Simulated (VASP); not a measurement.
WS2, 6 atoms in the cell. The cell holds a slab with vacuum, 6 atoms: a = 3.183 Å, b = 3.183 Å, c = 23.669 Å, α = 90.00°, β = 90.00°, γ = 120.00°. 

```yaml
Program: VASP 6.6.1
Task: single point
Functional: PBE
Dispersion: D3(BJ)
Potentials_or_basis: VASP PAW PBE potentials, release 64 (W_sv, S)
Cutoff: 500 eV
k_mesh: 12 × 12 × 2
Occupations: gaussian, width 0.02 eV
Spin: no spin polarisation
Hubbard_terms: W d U = 1.0 eV
Dipole_correction: no
Further_INCAR_settings: ALGO = Normal; EDIFF = 1e-06; NBANDS = 35
```

Potentials or basis: VASP PAW PBE potentials, release 64 (W_sv, S).

The run is started by

```console
$ cat potpaw_PBE.64/W_sv/POTCAR potpaw_PBE.64/S/POTCAR > POTCAR
$ mpirun -np 1 vasp_std > vasp.out
```

Hardware: 1 thread of Intel Xeon 8259CL (shared host).

Question: Estimate the wall time of this run.

Answer: It took 9.1 min on 1 thread of Intel Xeon 8259CL, with other jobs on the host, peak memory 0.44 GiB. Counts: scf iterations 23, k points 38.
